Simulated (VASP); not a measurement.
# CoSi (R3) in VASP: notebook

CoSi is run at these levels: PBEsol; tasks: single point.

Everything below comes from runs of VASP 6.6.1. Logs are shortened: lines on timing, memory, paths and dates and some standing lists are left out, and cuts for length are marked.

## (1) The cell of the first run

The structure is trigonal, space group R3 (No. 146). The conventional cell has a = 6.202 Å, b = 6.202 Å, c = 7.596 Å, α = 90.00°, β = 90.00°, γ = 120.00°. Within 3.0 Å of Co (site symmetry 3) lie 7 Si at 2.26 to 2.43 Å and 6 Co at 2.57 to 2.93 Å. Co (site symmetry 1) has 7 Si at 2.23 to 2.46 Å and 6 Co at 2.57 to 2.93 Å within 3.0 Å. Si (site symmetry 3) has 7 Co at 2.37 to 2.46 Å and 6 Si at 2.61 to 2.76 Å within 3.1 Å. Si (site symmetry 1) has 7 Co at 2.23 to 2.46 Å and 6 Si at 2.61 to 2.79 Å within 2.9 Å.

## (2) Single point, PBEsol (atoms displaced along a vibrational mode)

The input, INCAR:

```
SYSTEM = CoSi
PREC = Accurate ; ENCUT = 520
EDIFF = 1E-6 ; ISMEAR = 0
SIGMA = 0.15 ; LREAL = .False.
LASPH = .True. ; NELM = 100
ALGO = Normal ; ISIF = 2
LWAVE = .False. ; LCHARG = .True.
GGA = PS ; LELF = .True.
LVHAR = .True. ; NBANDS = 36
```

The input, KPOINTS:

```
regular mesh
0
Gamma
  10 10 10
  0 0 0
```

The input, POSCAR:

```
CoSi
1.0
    4.3858255181      0.0000000000      0.0000000000
    0.0000000000      4.3858255181      0.0000000000
    0.0000000000      0.0000000000      4.3858255181
Co Si
4 4
Direct
    0.1719726854      0.1719726854      0.1719726854
    0.3640772921      0.8460182051      0.6207015174
    0.6207015174      0.3640772921      0.8460182051
    0.8460182051      0.6207015174      0.3640772921
    0.8520336291      0.8520336291      0.8520336291
    0.6618145397      0.1486218093      0.3317181199
    0.3317181199      0.6618145397      0.1486218093
    0.1486218093      0.3317181199      0.6618145397
```

Potentials or basis: VASP PAW PBE potentials, release 64 (Co, Si).

Started as:

```
cat potpaw_PBE.64/Co/POTCAR potpaw_PBE.64/Si/POTCAR > POTCAR
mpirun -np 1 vasp_std > vasp.out
```

OUTCAR:

```text
SYSTEM = CoSi
   PREC = Accurate
   ENCUT = 520
   EDIFF = 1E-6
   ISMEAR = 0
   LREAL = .False.
   LASPH = .True.
   NELM = 100
   ISIF = 2
   GGA = PS

 ion  position               nearest neighbor table
   1  0.172  0.172  0.172-   6 2.26   7 2.26   8 2.26   8 2.35   7 2.35   6 2.35   5 2.43   3 2.57
                             4 2.57   2 2.57   2 2.93   3 2.93   4 2.93
   2  0.364  0.846  0.621-   7 2.23   6 2.25   8 2.34   5 2.37   8 2.45   7 2.46   5 2.46   1 2.57
                             3 2.59   4 2.59   4 2.72   3 2.72   1 2.93
   3  0.621  0.364  0.846-   8 2.23   7 2.25   6 2.34   5 2.37   6 2.45   8 2.46   5 2.46   1 2.57
                             2 2.59   4 2.59   2 2.72   4 2.72   1 2.93
   4  0.846  0.621  0.364-   6 2.23   8 2.25   7 2.34   5 2.37   7 2.45   6 2.46   5 2.46   1 2.57
                             2 2.59   3 2.59   2 2.72   3 2.72   1 2.93
   5  0.852  0.852  0.852-   2 2.37   3 2.37   4 2.37   1 2.43   3 2.46   4 2.46   2 2.46   6 2.61
                             7 2.61   8 2.61   6 2.76   8 2.76   7 2.76
   6  0.662  0.149  0.332-   4 2.23   2 2.25   1 2.26   3 2.34   1 2.35   3 2.45   4 2.46   5 2.61
                             8 2.70   7 2.70   5 2.76   7 2.79   8 2.79
   7  0.332  0.662  0.149-   2 2.23   3 2.25   1 2.26   4 2.34   1 2.35   4 2.45   2 2.46   5 2.61
                             8 2.70   6 2.70   5 2.76   8 2.79   6 2.79
   8  0.149  0.332  0.662-   3 2.23   4 2.25   1 2.26   2 2.34   1 2.35   2 2.45   3 2.46   5 2.61
                             7 2.70   6 2.70   5 2.76   7 2.79   6 2.79

  LATTYP: Found a simple cubic cell.
 ALAT       =     4.3858255181

  Lattice vectors:

 A1 = (   4.3858255181,   0.0000000000,   0.0000000000)
 A2 = (   0.0000000000,   4.3858255181,   0.0000000000)
 A3 = (   0.0000000000,   0.0000000000,   4.3858255181)

Analysis of symmetry for initial positions (statically):
=====================================================================
 Subroutine PRICEL returns:
 Original cell was already a primitive cell.

 Routine SETGRP: Setting up the symmetry group for a
 simple cubic supercell.

 Subroutine GETGRP returns: Found  3 space group operations
 (whereof  3 operations were pure point group operations)
 out of a pool of 48 trial point group operations.

The static configuration has the point symmetry C_3 .

Analysis of symmetry for dynamics (positions and initial velocities):
=====================================================================
 Subroutine PRICEL returns:
 Original cell was already a primitive cell.

 Routine SETGRP: Setting up the symmetry group for a
 simple cubic supercell.

 Subroutine GETGRP returns: Found  3 space group operations
 (whereof  3 operations were pure point group operations)
 out of a pool of 48 trial point group operations.

The dynamic configuration has the point symmetry C_3 .

 Subroutine INISYM returns: Found  3 space group operations
 (whereof  3 operations are pure point group operations),
 and found     1 'primitive' translations

----------------------------------------------------------------------------------------

                                     Primitive cell

  volume of cell :      84.3634

  direct lattice vectors                    reciprocal lattice vectors
     4.385825518  0.000000000  0.000000000     0.228007246  0.000000000  0.000000000
     0.000000000  4.385825518  0.000000000     0.000000000  0.228007246  0.000000000
     0.000000000  0.000000000  4.385825518     0.000000000  0.000000000  0.228007246

  length of vectors
     4.385825518  4.385825518  4.385825518     0.228007246  0.228007246  0.228007246

  position of ions in fractional coordinates (direct lattice)
     0.171972685  0.171972685  0.171972685
     0.364077292  0.846018205  0.620701517
     0.620701517  0.364077292  0.846018205
     0.846018205  0.620701517  0.364077292
     0.852033629  0.852033629  0.852033629
     0.661814540  0.148621809  0.331718120
     0.331718120  0.661814540  0.148621809
     0.148621809  0.331718120  0.661814540

  ion indices of the primitive-cell ions
   primitive index   ion index
                 1           1
                 2           2
                 3           3
                 4           4
                 5           5
                 6           6
                 7           7
                 8           8

----------------------------------------------------------------------------------------

 KPOINTS: regular mesh

Automatic generation of k-mesh.
 Grid dimensions read from file:
 generate k-points for:   10   10   10

 Generating k-lattice:

  Cartesian coordinates                     Fractional coordinates (reciprocal lattice)
     0.022800725  0.000000000  0.000000000     0.100000000  0.000000000  0.000000000
     0.000000000  0.022800725  0.000000000     0.000000000  0.100000000  0.000000000
     0.000000000  0.000000000  0.022800725     0.000000000  0.000000000  0.100000000

  Length of vectors
     0.022800725  0.022800725  0.022800725

  Shift w.r.t. Gamma in fractional coordinates (k-lattice)
     0.000000000  0.000000000  0.000000000

 Subroutine IBZKPT returns following result:
 ===========================================

 Found    172 irreducible k-points:

 Following reciprocal coordinates:
            Coordinates               Weight
  0.000000  0.000000  0.000000      1.000000
  0.100000  0.000000  0.000000      6.000000
  0.200000  0.000000  0.000000      6.000000
  0.300000  0.000000  0.000000      6.000000
  0.400000  0.000000  0.000000      6.000000
  0.500000  0.000000  0.000000      3.000000
[... 16 lines left out ...]
  0.200000  0.200000  0.000000      6.000000
 -0.200000  0.200000  0.000000      6.000000
 [... further k-points ...]
   k-points           NKPTS =    172   k-points in BZ     NKDIM =    172   number of bands    NBANDS=     36
   number of dos      NEDOS =    301   number of ions     NIONS =      8
   total plane-waves  NPLWV =  46656
   dimension x,y,z NGX =    36 NGY =   36 NGZ =   36
   dimension x,y,z NGXF=    72 NGYF=   72 NGZF=   72
   ions per type =               4   4
   NGX,Y,Z   is equivalent  to a cutoff of  13.65, 13.65, 13.65 a.u.
   NGXF,Y,Z  is equivalent  to a cutoff of  27.29, 27.29, 27.29 a.u.
 SYSTEM =  CoSi
   PREC   = accura    normal or accurate (medium, high low for compatibility)
   ISTART =      0    job   : 0-new  1-cont  2-samecut
   ICHARG =      2    charge: 1-file 2-atom 10-const
   ISPIN  =      1    spin polarized calculation?
   LNONCOLLINEAR =      F non collinear calculations
   LSORBIT =      F    spin-orbit coupling
   LASPH  =      T    aspherical Exc in radial PAW
   ENCUT  =  520.0 eV  38.22 Ry    6.18 a.u.   8.15  8.15  8.15*2*pi/ulx,y,z
   NELM   =    100;   NELMIN=  2; NELMDL= -5     # of ELM steps
   EDIFF  = 0.1E-05   stopping-criterion for ELM
   LREAL  =      F    real-space projection
   EDIFFG = 0.1E-04   stopping-criterion for IOM
   NSW    =      0    number of steps for IOM
   IBRION =     -1    ionic relax: 0-MD 1-quasi-New 2-CG
   NFREE  =      0    steps in history (QN), initial steepest desc. (CG)
   ISIF   =      2    stress and relaxation
   ISYM   =      2    0-nonsym 1-usesym 2-fastsym
   POTIM  = 0.5000    time-step for ionic-motion
   TEBEG  =    0.0;   TEEND  =   0.0 temperature during run
   PSTRESS=    0.0 pullay stress
   NELECT =      52.0000    total number of electrons
   NUPDOWN=      -1.0000    fix difference up-down
   EMIN   =  10.00;   EMAX   =-10.00  energy-range for DOS
   EFERMI =   0.00;   METHOD = LEGACY
   ISMEAR =     0;   SIGMA  =   0.15  broadening in eV -4-tet -1-fermi 0-gaus
   EFERMI_NEDOS =   21; number of points for ismear=-14 and -15
   IALGO  =     38    algorithm
   IMIX   =      4    mixing-type and parameters
     AMIX     =   0.40;   BMIX     =  1.00
     AMIX_MAG =   1.60;   BMIX_MAG =  1.00
  volume/ion in A,a.u.               =      10.55        71.16
  Fermi-wavevector in a.u.,A,eV,Ry     =   1.393236  2.632834 26.410347  1.941106
  Thomas-Fermi vector in A             =   2.516901
   LORBIT       =      0    0 simple, 1 ext, 2 COOP (PROOUT), +10 PAW based schemes
   GGA     = PS    functional components
   LHFCALC =     F    Hartree Fock is set to
   AEXX    =    0.0000 exact exchange contribution
   IVDW    =     0    specifies the selected vdW correction
   LEPSILON=     F    determine dielectric tensor
   LRPA    =     F    only Hartree local field effects (RPA)
 non-spin polarized calculation
 Gauss-broadening in eV      SIGMA  =   0.15
  energy-cutoff  :      520.00
  volume of cell :       84.36
 maximum number of plane-waves:      2301
 NGX is ok and might be reduce to    36

 number of electron      52.0000002 magnetization

 Free energy of the ion-electron system (eV)
  ---------------------------------------------------
  ext. energy  EPLUGINS =         0.00000000
  ---------------------------------------------------
  free energy    TOTEN  =       -59.20569631 eV

  energy without entropy =      -59.18985215  energy(sigma->0) =      -59.19777423

 E-fermi :  12.4974     XC(G=0): -13.1224

 val. band max:       12.4949356496   @ k =   0.5000   0.5000   0.0000
 cond. band min:      12.5159571755   @ k =   0.2000   0.2000   0.2000
 fundamental gap:      0.0210215259
 Fermi energy:        12.4974418875

 k-point     1 :       0.0000    0.0000    0.0000
  band No.  band energies     occupation
      1      -1.4599      2.00000
      2       4.0632      2.00000
      3       4.0632      2.00000
      4       4.3333      2.00000
      5       6.8234      2.00000
      6       6.8234      2.00000
[... 28 lines left out ...]
     35      16.3001      0.00000
     36      17.4983      0.00000

 k-point     2 :       0.1000    0.0000    0.0000
  band No.  band energies     occupation
      1      -1.3836      2.00000
      2       3.5150      2.00000
      3       4.1901      2.00000
      4       4.6527      2.00000
      5       6.4604      2.00000
      6       6.8799      2.00000
[... 28 lines left out ...]
     35      16.5833      0.00000
     36      17.7526      0.00000

 k-point     3 :       0.2000    0.0000    0.0000
  band No.  band energies     occupation
      1      -1.1562      2.00000
      2       2.7581      2.00000
      3       4.3328      2.00000
      4       5.0302      2.00000
      5       6.2483      2.00000
      6       6.9957      2.00000
[... 28 lines left out ...]
     35      17.1757      0.00000
     36      17.9291      0.00000

 k-point     4 :       0.3000    0.0000    0.0000
  band No.  band energies     occupation
      1      -0.7826      2.00000
      2       1.9305      2.00000
      3       4.5557      2.00000
      4       5.3621      2.00000
      5       6.1433      2.00000
      6       7.0740      2.00000
[... 28 lines left out ...]
     35      17.4546      0.00000
     36      18.3027      0.00000

 k-point     5 :       0.4000    0.0000    0.0000
  band No.  band energies     occupation
      1      -0.2725      2.00000
      2       1.1200      2.00000
      3       4.8367      2.00000
      4       5.4727      2.00000
      5       6.2151      2.00000
      6       6.9290      2.00000
[... 655 lines left out ...]
 k-point    22 :      -0.1000    0.5000    0.0000
  band No.  band energies     occupation
      1       0.3502      2.00000
      2       0.5305      2.00000
      3       4.8483      2.00000
      4       5.1184      2.00000
      5       6.4520      2.00000
      6       6.5456      2.00000
[... 28 lines left out ...]
     35      17.6966      0.00000
     36      18.0738      0.00000

 k-point    23 :       0.2000    0.2000    0.0000
  band No.  band energies     occupation
      1      -0.8555      2.00000
      2       2.6215      2.00000
      3       3.6823      2.00000
      4       5.3003      2.00000
      5       6.2219      2.00000
      6       6.7193      2.00000
[... 28 lines left out ...]
     35      17.2661      0.00000
     36      17.5572      0.00000

 k-point    24 :      -0.2000    0.2000    0.0000
  band No.  band energies     occupation
      1      -0.8574      2.00000
      2       2.6980      2.00000
      3       3.5310      2.00000
      4       5.4093      2.00000
      5       6.2050      2.00000
      6       6.7445      2.00000
[... 28 lines left out ...]
     35      17.4671      0.00000
     36      17.6942      0.00000

 [... further k-points ...]

------------------------ aborting loop because EDIFF is reached ----------------------------------------

  FORCE on cell =-STRESS in cart. coord.  units (eV):
  Direction    XX          YY          ZZ          XY          YZ          ZX
  --------------------------------------------------------------------------------------
  -------------------------------------------------------------------------------------
  Total        1.7695363      1.7695363      1.7695363      0.4160067      0.4160067      0.4160067
  in kB       33.6059364     33.6059364     33.6059364      7.9005411      7.9005411      7.9005411
  external PRESSURE =      33.6059364 kB  Pullay stress =       0.0000000 kB

 VOLUME and BASIS-vectors are now :
 -----------------------------------------------------------------------------
  energy-cutoff  :      520.00
  volume of cell :       84.36
      direct lattice vectors                 reciprocal lattice vectors
     4.385825518  0.000000000  0.000000000     0.228007246  0.000000000  0.000000000
     0.000000000  4.385825518  0.000000000     0.000000000  0.228007246  0.000000000
     0.000000000  0.000000000  4.385825518     0.000000000  0.000000000  0.228007246

 POSITION                                       TOTAL-FORCE (eV/Angst)
 -----------------------------------------------------------------------------------
      0.75424      0.75424      0.75424        -1.503977     -1.503977     -1.503977
      1.59678      3.71049      2.72229        -0.551135      0.443486      1.456876
      2.72229      1.59678      3.71049         1.456876     -0.551135      0.443486
      3.71049      2.72229      1.59678         0.443486      1.456876     -0.551135
      3.73687      3.73687      3.73687        -0.355831     -0.355831     -0.355831
      2.90260      0.65183      1.45486         0.100594      0.081694      0.328294
      1.45486      2.90260      0.65183         0.328294      0.100594      0.081694
      0.65183      1.45486      2.90260         0.081694      0.328294      0.100594
 -----------------------------------------------------------------------------------
    total drift:                                0.000038      0.000038      0.000039

  FREE ENERGIE OF THE ION-ELECTRON SYSTEM (eV)
  ---------------------------------------------------
  free  energy   TOTEN  =       -59.2056963123 eV

  energy  without entropy=      -59.1898521546  energy(sigma->0) =      -59.19777423
```

It took 5 min on 1 thread of Intel Xeon 6975P-C (Granite Rapids), shared host; peak memory 0.5 GiB.

Results:

```yaml
Free_energy: -59.2057 eV
Pressure: 3.4 GPa
Largest_force: 2.605 eV/Å
Band_gap_on_the_k_mesh: zero (bands 26 and 27 overlap by 0.31 eV)
```

Forces in eV/Å, atoms in the order of the input:
```
Co  -1.504 -1.504 -1.504
Co  -0.551  0.443  1.457
Co   1.457 -0.551  0.443
Co   0.443  1.457 -0.551
Si  -0.356 -0.356 -0.356
Si   0.101  0.082  0.328
Si   0.328  0.101  0.082
Si   0.082  0.328  0.101
```

Stress tensor (GPa, compression positive):
```
3.36 0.79 0.79
0.79 3.36 0.79
0.79 0.79 3.36
```

Caveat: the cell differs from its parent crystal (atoms displaced along a vibrational mode); the cell stands under pressure; the PAW data sets were made with another functional, which shifts forces and pressure a little. Spin polarisation is off, so any magnetic state and its effect on volume and gap are missing.

(Part 1 of 2 ends here.)

The gap in the log of VASP goes by the Fermi energy; the results here count the filled bands.